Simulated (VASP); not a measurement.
# ZrB2 (P6/mmm) in VASP: notebook, part 2 of 2

VASP 6.6.1. The steps go on from the part before.

## 4. Single point, PBE (volume scaled by 0.980)

The input, INCAR:

```
SYSTEM = ZrB2
PREC     = Accurate       ! precision mode
ENCUT    = 520            ! plane-wave cutoff, eV
EDIFF    = 1E-7           ! SCF threshold, eV
ISMEAR   = 0              ! smearing method
SIGMA    = 0.05           ! smearing width, eV
LREAL    = .False.        ! projectors in reciprocal space
LASPH    = .True.         ! aspherical terms in the spheres
NELM     = 80             ! most SCF steps
ALGO     = Normal         ! electronic algorithm
ISIF     = 2              ! what is computed and relaxed
LWAVE    = .False.        ! write WAVECAR
LCHARG   = .False.        ! write CHGCAR
GGA      = PE             ! functional
NBANDS   = 16             ! bands
```

The input, KPOINTS:

```
regular mesh
0
Gamma
  12 12 10
  0 0 0
```

The input, POSCAR:

```
ZrB2
1.0
    3.1512490501      0.0000000000      0.0000000000
   -1.5756245250      2.7290617310      0.0000000000
    0.0000000000      0.0000000000      3.5155023870
Zr B
1 2
Direct
    0.0000000000      0.0000000000      0.0000000000
    0.3333333333      0.6666666667      0.5000000000
    0.6666666667      0.3333333333      0.5000000000
```

Potentials or basis: VASP PAW PBE potentials, release 64 (Zr_sv, B).

Run with:

```bash
cat potpaw_PBE.64/Zr_sv/POTCAR potpaw_PBE.64/B/POTCAR > POTCAR
mpirun -np 1 vasp_std > vasp.out
```

OUTCAR:

```text
SYSTEM = ZrB2
   PREC = Accurate
   ENCUT = 520
   EDIFF = 1E-7
   ISMEAR = 0
   LREAL = .False.
   LASPH = .True.
   NELM = 80
   ISIF = 2
   GGA = PE

 ion  position               nearest neighbor table
   1  0.000  0.000  0.000-   2 2.53   3 2.53   2 2.53   3 2.53   2 2.53   2 2.53   3 2.53   3 2.53
                             3 2.53   3 2.53   2 2.53   2 2.53
   2  0.333  0.667  0.500-   3 1.82   3 1.82   3 1.82   1 2.53   1 2.53   1 2.53   1 2.53   1 2.53
                             1 2.53
   3  0.667  0.333  0.500-   2 1.82   2 1.82   2 1.82   1 2.53   1 2.53   1 2.53   1 2.53   1 2.53
                             1 2.53

  LATTYP: Found a hexagonal cell.
 ALAT       =     3.1512490501
 C/A-ratio  =     1.1155901457

  Lattice vectors:

 A1 = (   3.1512490501,   0.0000000000,   0.0000000000)
 A2 = (  -1.5756245250,   2.7290617310,   0.0000000000)
 A3 = (   0.0000000000,   0.0000000000,   3.5155023870)

Analysis of symmetry for initial positions (statically):
=====================================================================
 Subroutine PRICEL returns:
 Original cell was already a primitive cell.

 Routine SETGRP: Setting up the symmetry group for a
 hexagonal supercell.

 Subroutine GETGRP returns: Found 24 space group operations
 (whereof 24 operations were pure point group operations)
 out of a pool of 24 trial point group operations.

The static configuration has the point symmetry D_6h.

Analysis of symmetry for dynamics (positions and initial velocities):
=====================================================================
 Subroutine PRICEL returns:
 Original cell was already a primitive cell.

 Routine SETGRP: Setting up the symmetry group for a
 hexagonal supercell.

 Subroutine GETGRP returns: Found 24 space group operations
 (whereof 24 operations were pure point group operations)
 out of a pool of 24 trial point group operations.

The dynamic configuration has the point symmetry D_6h.

 Subroutine INISYM returns: Found 24 space group operations
 (whereof 24 operations are pure point group operations),
 and found     1 'primitive' translations

[... 121 lines left out ...]
   GGA     = PE    functional components
   LHFCALC =     F    Hartree Fock is set to
   AEXX    =    0.0000 exact exchange contribution
   IVDW    =     0    specifies the selected vdW correction
   LEPSILON=     F    determine dielectric tensor
   LRPA    =     F    only Hartree local field effects (RPA)
 non-spin polarized calculation
 Gauss-broadening in eV      SIGMA  =   0.05
  energy-cutoff  :      520.00
  volume of cell :       30.23
 maximum number of plane-waves:       828
 NGX is ok and might be reduce to    24
   NGX = 11   NGY = 11   NGZ = 13

 number of electron      18.0000000 magnetization

 Free energy of the ion-electron system (eV)
  ---------------------------------------------------
  ext. energy  EPLUGINS =         0.00000000
  ---------------------------------------------------
  free energy    TOTEN  =       -24.96933507 eV

  energy without entropy =      -24.96873058  energy(sigma->0) =      -24.96903282

 E-fermi :  10.8199     XC(G=0): -12.5224

 val. band max:       10.8151765651   @ k =   0.0833   0.0833   0.3000
 cond. band min:      10.8529309183   @ k =   0.0833   0.0833   0.3000
 fundamental gap:      0.0377543532
 Fermi energy:        10.8199298202

 k-point     1 :       0.0000    0.0000    0.0000
  band No.  band energies     occupation
      1     -37.8658      2.00000
      2     -16.0622      2.00000
      3     -15.4829      2.00000
      4     -15.4829      2.00000
      5      -2.0958      2.00000
      6       8.0562      2.00000
[... 433 lines left out ...]
      3     -15.9555      2.00000
      4     -15.6498      2.00000
      5      -0.0299      2.00000
      6       4.2223      2.00000
[... 8 lines left out ...]
     15      18.6145      0.00000
     16      21.3937      0.00000

 [... further k-points ...]

------------------------ aborting loop because EDIFF is reached ----------------------------------------

  FORCE on cell =-STRESS in cart. coord.  units (eV):
  Direction    XX          YY          ZZ          XY          YZ          ZX
  --------------------------------------------------------------------------------------
  -------------------------------------------------------------------------------------
  Total        0.9573961      0.9573961      0.9922087      0.0000000      0.0000000     -0.0000000
  in kB       50.7362931     50.7362931     52.5811545      0.0000000      0.0000000     -0.0000000
  external PRESSURE =      51.3512469 kB  Pullay stress =       0.0000000 kB

 VOLUME and BASIS-vectors are now :
 -----------------------------------------------------------------------------
  energy-cutoff  :      520.00
  volume of cell :       30.23
      direct lattice vectors                 reciprocal lattice vectors
     3.151249050  0.000000000  0.000000000     0.317334487  0.183213151  0.000000000
    -1.575624525  2.729061731  0.000000000     0.000000000  0.366426303  0.000000000
     0.000000000  0.000000000  3.515502387     0.000000000  0.000000000  0.284454365

 POSITION                                       TOTAL-FORCE (eV/Angst)
 -----------------------------------------------------------------------------------
      0.00000      0.00000      0.00000        -0.000000      0.000000      0.000000
     -0.00000      1.81937      1.75775        -0.000000      0.000000      0.000000
      1.57562      0.90969      1.75775         0.000000     -0.000000      0.000000
 -----------------------------------------------------------------------------------
    total drift:                               -0.000000      0.000000     -0.000000

  FREE ENERGIE OF THE ION-ELECTRON SYSTEM (eV)
  ---------------------------------------------------
  free  energy   TOTEN  =       -24.9693350650 eV

  energy  without entropy=      -24.9687305810  energy(sigma->0) =      -24.96903282
```

OSZICAR:

```text
N       E                     dE             d eps       ncg     rms          rms(c)
DAV:   1     0.104866797545E+03    0.10487E+03   -0.97485E+03  3648   0.112E+03
DAV:   2    -0.234562492253E+02   -0.12832E+03   -0.12327E+03  4800   0.293E+02
DAV:   3    -0.276178302833E+02   -0.41616E+01   -0.41454E+01  5520   0.454E+01
DAV:   4    -0.276756706778E+02   -0.57840E-01   -0.57828E-01  4552   0.488E+00
DAV:   5    -0.276769944410E+02   -0.13238E-02   -0.13237E-02  5440   0.479E-01    0.223E+01
DAV:   6    -0.250165770666E+02    0.26604E+01   -0.58678E+00  4760   0.163E+01    0.903E+00
DAV:   7    -0.249698923373E+02    0.46685E-01   -0.62374E-01  4984   0.498E+00    0.328E+00
DAV:   8    -0.249737046559E+02   -0.38123E-02   -0.10009E-01  4360   0.255E+00    0.411E-01
DAV:   9    -0.249696380464E+02    0.40666E-02   -0.19973E-02  4480   0.105E+00    0.214E-01
DAV:  10    -0.249693292850E+02    0.30876E-03   -0.16908E-03  4304   0.379E-01    0.367E-02
DAV:  11    -0.249693373590E+02   -0.80740E-05   -0.59467E-05  4776   0.740E-02    0.120E-02
DAV:  12    -0.249693350202E+02    0.23388E-05   -0.30263E-06  4600   0.155E-02    0.583E-03
DAV:  13    -0.249693350650E+02   -0.44810E-07   -0.30234E-07  4504   0.535E-03
   1 F= -.24969335E+02 E0= -.24969033E+02  d E =-.604484E-03
```

stdout:

```text
POSCAR found type information on POSCAR ZrB
 POSCAR found :  2 types and       3 ions
 scaLAPACK will be used
 LDA part: xc-table for (Slater+PW92), standard interpolation
 POSCAR, INCAR and KPOINTS ok, starting setup
 FFT: planning ... GRIDC
 FFT: planning ... GRID_SOFT
 FFT: planning ... GRID
 WAVECAR not read
 entering main loop
```

It took 17 s on 1 thread of Intel Xeon 6975P-C (Granite Rapids), shared host; peak memory 0.18 GiB.

Results:

```yaml
Free_energy: -24.9693 eV
Pressure: 5.1 GPa
Band_gap_on_the_k_mesh: zero (band 9 reaches 11.30 eV, above the bottom of band 10 at 10.16 eV)
```

Stress tensor (GPa, compression positive):
```
5.07 0.00 0.00
0.00 5.07 0.00
0.00 0.00 5.26
```

Caveat: the cell differs from its parent crystal (volume scaled by 0.980).

## 5. Single point, PBE

This run uses another cell than the first one, of 10.28 Å³/atom, 1.058 times its volume.

The input, INCAR:

```
SYSTEM = ZrB2
PREC = Accurate
ENCUT = 520
EDIFF = 1E-7
ISMEAR = 0
SIGMA = 0.05
LREAL = .False.
LASPH = .True.
NELM = 100
ALGO = Normal
ISIF = 2
LWAVE = .False.
LCHARG = .False.
GGA = PE
NBANDS = 16
```

KPOINTS is that of step 4.

The input, POSCAR:

```
ZrB2
1.0
    3.1709581027      0.0000000000      0.0000000000
   -1.5854790513      2.7461302713      0.0000000000
    0.0000000000      0.0000000000      3.5427929303
Zr B
1 2
Direct
    0.0000000000      0.0000000000      0.0000000000
    0.3333333333      0.6666666667      0.5000000000
    0.6666666667      0.3333333333      0.5000000000
```

Run with:

```bash
cat potpaw_PBE.64/Zr_sv/POTCAR potpaw_PBE.64/B/POTCAR > POTCAR
mpirun -np 1 vasp_std > vasp.out
```

Wall time 16 s (1 thread of Intel Xeon 6975P-C (Granite Rapids), shared host); peak memory 0.18 GiB.

It converged, with:

| Property | Result |
| --- | --- |
| Free energy | -24.9798 eV |
| Pressure | 0.1 GPa |
| Band gap on the k mesh | zero (band 9 reaches 11.04 eV, above the bottom of band 10 at 9.94 eV) |

Stress tensor (GPa, compression positive):
```
0.08 0.00 0.00
0.00 0.08 0.00
0.00 0.00 0.20
```

Levels at points of the mesh, in eV from the Fermi level:
| k point | band 6 | band 7 | band 8 | band 9 | band 10 | band 11 | band 12 | band 13 |
| --- | --- | --- | --- | --- | --- | --- | --- | --- |
| (0.00, 0.00, 0.00) | -2.71 | -2.71 | -2.69 | -2.48 | 3.28 | 3.28 | 4.03 | 4.03 |
| (0.50, 0.00, 0.00) | -8.62 | -4.00 | -3.16 | -2.78 | 2.11 | 2.19 | 4.81 | 4.87 |
| (0.00, 0.00, 0.50) | -7.06 | -1.06 | -1.06 | 0.24 | 0.24 | 0.67 | 0.67 | 1.68 |
| (0.50, 0.00, 0.50) | -7.11 | -4.69 | -4.22 | -2.12 | 3.59 | 3.97 | 5.18 | 6.07 |

## 6. Overview

```csv
cell,gap on the mesh (eV),pressure (GPa)
"a = 3.115, b = 3.115, c = 3.469 Å, angles 90.0, 90.0, 120.0°, 3 atoms",none,15.2
"a = 3.131, b = 3.131, c = 3.489 Å, angles 90.0, 90.0, 120.0°, 3 atoms",none,10.7
"a = 3.151, b = 3.151, c = 3.516 Å, angles 90.0, 90.0, 120.0°, 3 atoms",none,5.1
"a = 3.171, b = 3.171, c = 3.543 Å, angles 90.0, 90.0, 120.0°, 3 atoms",none,0.1
```

Alike in all rows: task single point; level PBE; potentials or basis VASP PAW PBE potentials, release 64 (Zr_sv, B); no spin polarisation; k mesh 12 × 12 × 10; cutoff (eV) 520; smearing gaussian 0.05 eV.

Total energies depend on the potentials used, so only differences within one code and one set of settings carry meaning.
